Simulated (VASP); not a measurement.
Here is a VASP 6.6.1 calculation.

INCAR

```
PREC = Accurate
ENCUT = 600
EDIFF = 1E-6
ISMEAR = 0
SIGMA = 0.01
LREAL = F
LASPH = T
NELM = 120
ALGO = Normal
ISIF = 2
LWAVE = F
LCHARG = F
GGA = PS
NBANDS = 27
GGA_COMPAT = F
```

File KPOINTS:

```
Automatic mesh
0
Gamma
  8 8 8
```

File POSCAR:

```
KTaO3
1.0
    4.0117783750      0.0000000000      0.0000000000
    0.0000000000      4.0117783750      0.0000000000
    0.0000000000      0.0000000000      4.0117783750
K Ta O
1 1 3
Direct
    0.5000000000      0.5000000000      0.5000000000
    0.0000000000      0.0000000000      0.0000000000
    0.5000000000      0.0000000000      0.0000000000
    0.0000000000      0.5000000000      0.0000000000
    0.0000000000      0.0000000000      0.5000000000
```

Potentials or basis: VASP PAW PBE potentials, release 64 (K_sv, Ta_pv, O).

Launch:

```console
$ cat potpaw_PBE.64/K_sv/POTCAR potpaw_PBE.64/Ta_pv/POTCAR potpaw_PBE.64/O/POTCAR > POTCAR
$ mpirun -np 1 vasp_std > vasp.out
```

(1) What does it give for the band gap on the k mesh?

(2) Estimate the pressure.

Results:

(1) 2.05 eV (least direct gap 2.68 eV).

(2) -3.3 GPa.

Caveat: the cell stands under tension; the PAW data sets were made with another functional, which shifts forces and pressure a little; spin-orbit coupling is left out, which moves the levels of the heavy elements.

Time and hardware: the PBEsol single point behind this (5 atoms in its input) took 83 s of wall time on one MPI rank of virtual AMD Turin. The host was shared, so the time is rough.
